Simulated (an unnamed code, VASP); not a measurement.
One calculation of KZnPtC6N6, two programs

```
K Zn Pt C N
1.0
     0.00000    5.42028    5.42028
     5.42028    0.00000    5.42028
     5.42028    5.42028    0.00000
K Zn Pt C N
1 1 1 6 6
Cartesian
  2.7101 2.7101 2.7101
  5.4203 5.4203 5.4203
  0.0000 0.0000 0.0000
  2.1043 5.4203 5.4203
  5.4203 8.7362 5.4203
  5.4203 5.4203 8.7362
  8.7362 5.4203 5.4203
  5.4203 2.1043 5.4203
  5.4203 5.4203 2.1043
  3.2710 5.4203 5.4203
  5.4203 7.5695 5.4203
  5.4203 5.4203 7.5695
  7.5695 5.4203 5.4203
  5.4203 3.2710 5.4203
  5.4203 5.4203 3.2710
```

Alike in both runs: task single point; functional PBE; k mesh 4 × 4 × 4; occupations gaussian, width 0.1 eV; collinear spin.

|  | VASP | unnamed code |
| --- | --- | --- |
| version | VASP 6.6.1 | unnamed code |
| potentials or method | VASP PAW PBE potentials, release 64 (K_sv, Zn, Pt, C, N) | scalar-relativistic, plane waves, PAW |
| plane-wave cutoff (eV) | 520 | 420 |
| valence electrons in the cell | 85 | 93 |

```csv
,VASP,unnamed code,unnamed code less VASP
gap on the k mesh at the Fermi level (eV),none,none,-
pressure (GPa),0.4,0.0,-0.40
rms of the force components (eV/Å),0.193,0.021,-0.1722
net moment per atom (μB),0.07,0.07,0.000
size of the moment on the site where the two differ most (μB),0.06,0.03,-0.031
```

Site moments also hang on the region over which each program counts them. Atom by atom the forces differ by 0.213 eV/Å (rms over components). A gap of «none» marks a metal or a gap that the smearing closes. One of these differences is far larger than is usual between the two programs; its cause wasn't traced. With one functional, cell and mesh, what is left measures potentials, basis and numerics. VASP's potentials hold 85 valence electrons a cell and the unnamed code's 93, so a difference there can come from the potentials and not from the codes.

Neither program's run includes spin-orbit coupling. Noted on VASP's run: the standard files for N, O and F lose accuracy on very short bonds.

Time and hardware:

- unnamed code: 20 s of wall time on 1 thread of an AMD EPYC 9R45 (Zen 5), started by `dft run input.yaml --threads 1 --pin off --max-ram 2560MiB --backend cpu --events-out ev --progress --plain --runs-dir out`.

Each time is that of a single run on a host shared with other jobs, which can slow it. A run may also have computed things that aren't shown. The unnamed code was a development build. These times show the scale of the cost.
